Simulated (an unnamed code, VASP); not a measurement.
**Two plane-wave programs on Ru**

The input POSCAR:

```
Ru
1.0
    2.7059477279      0.0000000000      0.0000000000
   -1.3529738639      2.3434194737      0.0000000000
    0.0000000000      0.0000000000      4.2579056513
Ru
2
Direct
    0.3333333333      0.6666666667      0.2500000000
    0.6666666667      0.3333333333      0.7500000000
```

Contents of INCAR.step1:

```
PREC = Accurate ; ENCUT = 620
ISMEAR = -1 ; SIGMA = 0.1
LREAL = F ; LASPH = T
NELM = 120 ; NBANDS = 23
GGA = PE ; ALGO = Normal
EDIFF = 1E-5 ; LWAVE = T
LCHARG = F ; GGA_COMPAT = F
```

File INCAR.step2:

```
PREC = Accurate ; ENCUT = 620
EDIFF = 1E-6 ; ISMEAR = -1
SIGMA = 0.1 ; LREAL = F
LASPH = T ; NELM = 120
ALGO = Normal ; ISIF = 2
LWAVE = F ; LCHARG = T
METAGGA = R2SCAN ; LMIXTAU = T
LELF = T ; LVHAR = T
NBANDS = 23 ; ISTART = 1
GGA_COMPAT = F
```

KPOINTS

```
regular mesh
0
Gamma
  11 11 6
```

Input for the unnamed code:

```yaml
crystal:
  lattice:
    - [2.7059477279, 0.0, 0.0]
    - [-1.3529738639, 2.3434194737, 0.0]
    - [0.0, 0.0, 4.2579056513]
  atoms:
    - { symbol: Ru, position: [0.3333333333, 0.6666666667, 0.25] }
    - { symbol: Ru, position: [0.6666666667, 0.3333333333, 0.75] }
hamiltonian:
  xc: r2scan
  pseudopotentials:
    kind: paw
    paw:
      Ru: "pseudopotentials/Ru.paw"
basis:
  ecutwfc: 500
  fft_grid_basis: typed
kpoints:
  mp_grid: { grid: [11, 11, 6], shift: [0, 0, 0] }
magnetization:
  spin_polarized: false
scf:
  occupations: { method: fermi_dirac, width: 0.1 }
  lower_state_search: "off"
output:
  stress: true
```

Alike in both runs: task single point; functional r2SCAN; k mesh 11 × 11 × 6; occupations fermi-dirac, width 0.1 eV; no spin polarisation.

|  | VASP | unnamed code |
| --- | --- | --- |
| version | VASP 6.6.1 | unnamed code |
| potentials or method | VASP PAW PBE potentials, release 64 (Ru_sv) | plane waves (500 eV) with PAW, scalar-relativistic |
| plane-wave cutoff (eV) | 620 | 500 |
| valence electrons in the cell | 32 | 32 |

```csv
,VASP,unnamed code,unnamed code less VASP
pressure (GPa),0.2,0.1,-0.13
"traceless stress, the component that is largest in VASP (GPa)",1.17,1.16,-0.012
```

VASP's potentials were made for PBE, not for r2SCAN. The functional is the same, so the differences come from potentials, cutoffs and numerics.

Cost of the runs:

- unnamed code: 1.3 s of wall time on 2 threads of an Intel Xeon 6975P-C (Granite Rapids), started by `dft run input.yaml --threads 2 --pin off --max-ram 5120MiB --backend cpu --events-out ev --progress --plain --runs-dir out`.

Each time is that of a single run on a shared host, so it is rough. A time includes anything else that the run computed. The unnamed code was a development build. These times show the scale of the cost.
